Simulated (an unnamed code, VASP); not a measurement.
## Two plane-wave programs on Al

Contents of INCAR:

```
SYSTEM = Al
ALGO     = Fast           ! electronic algorithm
EDIFF    = 1E-7           ! SCF threshold, eV
ENCUT    = 520            ! plane-wave cutoff, eV
GGA      = PS             ! functional
ISIF     = 2              ! what is computed and relaxed
ISMEAR   = 0              ! smearing method
LASPH    = .True.         ! aspherical terms in the spheres
LCHARG   = .False.        ! write CHGCAR
LREAL    = .False.        ! projectors in reciprocal space
LWAVE    = .False.        ! write WAVECAR
NBANDS   = 18             ! bands
NELM     = 100            ! most SCF steps
PREC     = Accurate       ! precision mode
SIGMA    = 0.15           ! smearing width, eV
```

Contents of KPOINTS:

```
k-points
0
Gamma
  19 19 4
  0 0 0
```

Contents of POSCAR:

```
Al
1.0
    2.0239800000     -2.0239800000      0.0000000000
    2.0239800000      0.0000000000     -2.0239800000
    8.0093174596      8.0093174596      8.0093174596
Al
6
Direct
    0.6666666667      0.6666666667      0.0842175468
    0.0000000000      0.0000000000      0.9265614836
    0.3333333333      0.3333333333      0.2526863342
    0.6666666667      0.6666666667      0.5896239089
    0.0000000000      0.0000000000      0.4211551215
    0.3333333333      0.3333333333      0.7580926962
```

Input for the unnamed code:

```yaml
crystal:
  lattice:
    - [2.02398, -2.02398, 0.0]
    - [2.02398, 0.0, -2.02398]
    - [8.0093174596, 8.0093174596, 8.0093174596]
  atoms:
    - { symbol: Al, position: [0.6666666667, 0.6666666667, 0.0842175468] }
    - { symbol: Al, position: [0.0, 0.0, 0.9265614836] }
    - { symbol: Al, position: [0.3333333333, 0.3333333333, 0.2526863342] }
    - { symbol: Al, position: [0.6666666667, 0.6666666667, 0.5896239089] }
    - { symbol: Al, position: [0.0, 0.0, 0.4211551215] }
    - { symbol: Al, position: [0.3333333333, 0.3333333333, 0.7580926962] }
basis:
  ecutwfc: 420
kpoints:
  mp_grid: { grid: [19, 19, 4] }
hamiltonian:
  xc: pbesol
scf:
  occupations: { method: gaussian, width: 0.15 }
output:
  forces: true
  stress: true
  eigenvalues: true
```

Alike in both runs: task single point; functional PBEsol; k mesh 19 × 19 × 4; occupations gaussian, width 0.15 eV; no spin polarisation.

```csv
,VASP,unnamed code
version,VASP 6.6.1,unnamed code
potentials or method,"VASP PAW PBE potentials, release 64 (Al)","scalar-relativistic, plane waves, PAW"
plane-wave cutoff (eV),520,420
valence electrons in the cell,18,18
```

The unnamed code gave:

| Property | Result |
| --- | --- |
| gap on the k mesh at the Fermi level (eV) | none |
| pressure (GPa) | -0.9 |
| traceless stress, the component that is largest in VASP (GPa) | 0.30 |
| rms of the force components (eV/Å) | 0.150 |

Problem. Estimate VASP's values.

Solution. gap on the k mesh at the Fermi level (eV): none; pressure (GPa): -0.9; traceless stress, the component that is largest in VASP (GPa): 0.31; rms of the force components (eV/Å): 0.151.

VASP's potentials were made for PBE, not for PBEsol. Atom by atom the forces differ by 0.001 eV/Å (rms over components). A gap of «none» marks a metal or a gap that the smearing closes.

Time and hardware:

|  | unnamed code | VASP |
| --- | --- | --- |
| wall time | 3.5 s | not given |
| run on | 2 threads | 1 core |
| processor | Intel Xeon 6975P-C (Granite Rapids) | AMD EPYC 9R45 (Zen 5) |
| launch command | `dft run input.yaml --threads 2 --pin off --max-ram 5120MiB --backend cpu --events-out ev --progress --plain --runs-dir out` | `mpirun -np 1 vasp_std > vasp.out` |

Each run was timed once on a shared host, so it is rough. A time includes anything else that the run computed. The unnamed code was a development build. These times show the scale of the cost.
